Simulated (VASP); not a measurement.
Write the native input for VASP 6.6.1 that does the following.

```
Task                   : single point
Functional             : PBE
Potentials or basis    : VASP PAW PBE potentials, release 64 (P, Co, Zr_sv)
Cutoff                 : 400 eV
k mesh                 : 1 × 1 × 1, shifted
Occupations            : fermi-dirac, width 0.0913 eV
Spin                   : no spin polarisation
Dipole correction      : no
Mended                 : yes
Further INCAR settings : LREAL = Auto; ALGO = Normal; EDIFF = 1e-06; NBANDS = 74; ISYM = -1
```

The structure of ZrCo2P17 lies in POSCAR:

```
ZrCo2P17
1.0
    6.2302900000     -0.0420620000     -0.1372180000
   -0.0420620000      6.5845580000     -0.0758190000
   -0.1372180000     -0.0758190000      6.5099230000
P Co Zr
17 2 1
Direct
    0.1091526642      0.8515790355      0.0574970827
    0.3721725403      0.0707918733      0.1121733914
    0.5451150914      0.6276036313      0.7042941802
    0.1985133109      0.8396734560      0.5841372934
    0.6931381408      0.9154174111      0.5443261099
    0.8174087774      0.1127063432      0.2820481102
    0.6558572214      0.3906395521      0.4345101035
    0.4013614728      0.8283094847      0.3482343210
    0.6363351830      0.8160935830     -0.0325380130
    0.5751105878      0.2115839561      0.9122717133
    0.2062587167      0.3273052182      0.2680006143
    0.4635103094      0.5459664335      0.1451282276
    0.4464473923      0.1637872259      0.6072490876
    0.9106627565      0.0106542031      0.8234337201
    0.9485497754      0.4546800780      0.6822095272
    0.9539819436      0.6449348649      0.4035615799
    0.1819215487      0.3043306437      0.8798426581
    0.2134192062      0.6335151547      0.8344140848
    1.0684054754      0.1666381655      0.5594296279
    0.8472510371      0.4698370433      0.0433425507
```

The input as run:

INCAR

```
  PREC = Accurate
  ENCUT = 400
  EDIFF = 1E-6
  ISMEAR = -1
  SIGMA = 0.0913
  LREAL = Auto
  LASPH = True
  NELM = 120
  ALGO = Normal
  ISIF = 2
  LWAVE = False
  LCHARG = False
  GGA = PE
  NBANDS = 74
  ISYM = -1
  GGA_COMPAT = False
```

KPOINTS

```
explicit points
1
Reciprocal
  0.25000000   0.25000000   0.25000000 1
```

Potentials or basis: VASP PAW PBE potentials, release 64 (P, Co, Zr_sv).

Run with:

```bash
$ cat potpaw_PBE.64/P/POTCAR potpaw_PBE.64/Co/POTCAR potpaw_PBE.64/Zr_sv/POTCAR > POTCAR
$ mpirun -np 1 vasp_std > vasp.out
```

It gave:

```json
{
  "Pressure": "19.3 GPa",
  "Largest force": "3.078 eV/Å",
  "Band gap on the k mesh": "zero (an odd number of electrons rules out a gap without spin polarisation)"
}
```

Caveat: the atoms stand as in a frame of molecular dynamics; the run has no spin polarisation.

Wall time 64 s on 1 thread of Intel(R) Xeon(R) Platinum 8259CL CPU @ 2.50GHz (Skylake/Cascade Lake) (shared host), peak memory 0.27 GiB.
